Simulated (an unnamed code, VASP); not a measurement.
# Zn3SeS2: VASP beside the unnamed code

File INCAR:

```
  ALGO = Normal
  EDIFF = 1E-6
  ENCUT = 520
  GGA = PE
  ISIF = 2
  ISMEAR = 0
  LASPH = T
  LCHARG = F
  LREAL = F
  LWAVE = F
  NBANDS = 66
  NELM = 100
  PREC = Accurate
  SIGMA = 0.1
```

The input KPOINTS:

```
k-points
0
Gamma
  6 6 1
```

File POSCAR:

```
Zn3SeS2
1.0
    3.9158403133      0.0000000289      0.0000000000
   -1.9579201817      3.3912171740      0.0000000000
    0.0000000000      0.0000000000     19.2194154000
Zn Se S
6 2 4
Direct
    0.0000000000      0.0000000000      0.0051040000
    0.0000000000      0.0000000000      0.5051040000
    0.3333333333      0.6666666667      0.1667060000
    0.6666666667      0.3333333333      0.6667060000
    0.6666666667      0.3333333333      0.3284610000
    0.3333333333      0.6666666667      0.8284610000
    0.6666666667      0.3333333333      0.4574220000
    0.3333333333      0.6666666667      0.9574220000
    0.0000000000      0.0000000000      0.1277070000
    0.0000000000      0.0000000000      0.6277070000
    0.3333333333      0.6666666667      0.2895990000
    0.6666666667      0.3333333333      0.7895990000
```

Input for the unnamed code:

```yaml
crystal:
  lattice:
    - [3.9158403133, 2.89e-08, 0.0]
    - [-1.9579201817, 3.391217174, 0.0]
    - [0.0, 0.0, 19.2194154]
  atoms:
    - { symbol: Zn, position: [0.0, 0.0, 0.005104] }
    - { symbol: Zn, position: [0.0, 0.0, 0.505104] }
    - { symbol: Zn, position: [0.3333333333, 0.6666666667, 0.166706] }
    - { symbol: Zn, position: [0.6666666667, 0.3333333333, 0.666706] }
    - { symbol: Zn, position: [0.6666666667, 0.3333333333, 0.328461] }
    - { symbol: Zn, position: [0.3333333333, 0.6666666667, 0.828461] }
    - { symbol: Se, position: [0.6666666667, 0.3333333333, 0.457422] }
    - { symbol: Se, position: [0.3333333333, 0.6666666667, 0.957422] }
    - { symbol: S, position: [0.0, 0.0, 0.127707] }
    - { symbol: S, position: [0.0, 0.0, 0.627707] }
    - { symbol: S, position: [0.3333333333, 0.6666666667, 0.289599] }
    - { symbol: S, position: [0.6666666667, 0.3333333333, 0.789599] }
basis:
  ecutwfc: 420
kpoints:
  mp_grid: { grid: [6, 6, 1] }
hamiltonian:
  xc: pbe
scf:
  occupations: { method: gaussian, width: 0.1 }
  lower_state_search: "off"
output:
  forces: true
  stress: true
  eigenvalues: true
```

Alike in both runs: task single point; functional PBE; k mesh 6 × 6 × 1; occupations gaussian, width 0.1 eV; no spin polarisation.

|  | VASP | unnamed code |
| --- | --- | --- |
| version | VASP 6.6.1 | unnamed code |
| potentials or method | VASP PAW PBE potentials, release 64 (Zn, Se, S) | scalar-relativistic, plane waves, PAW |
| plane-wave cutoff (eV) | 520 | 420 |
| valence electrons in the cell | 108 | 128 |

```tsv
	VASP	unnamed code	unnamed code less VASP
gap on the k mesh at the Fermi level (eV)	1.44	1.44	0.000
least direct gap on the mesh (eV)	1.44	1.44	0.000
pressure (GPa)	0.2	0.0	-0.17
rms of the force components (eV/Å)	0.004	0.002	-0.0012
```

Atom by atom the forces differ by 0.002 eV/Å (rms over components). With one functional, cell and mesh, what is left measures potentials, basis and numerics. VASP's potentials hold 108 valence electrons a cell and the unnamed code's 128, so a difference there can come from the potentials and not from the codes.

How long it took:

|  | VASP | unnamed code |
| --- | --- | --- |
| wall time | not given | 1.7 s |
| run on | 1 core | 4 threads |
| processor | Intel Xeon Platinum 8259CL (Skylake/Cascade Lake) | Intel Xeon 6975P-C (Granite Rapids) |
| launch command | `mpirun -np 1 vasp_std > vasp.out` | `dft run input.yaml --threads 4 --pin off --max-ram 8192MiB --backend cpu --events-out ev --progress --plain --runs-dir out` |

Each run was timed once on a shared host, so it is rough. A time includes anything else that the run computed. The unnamed code was a development build.
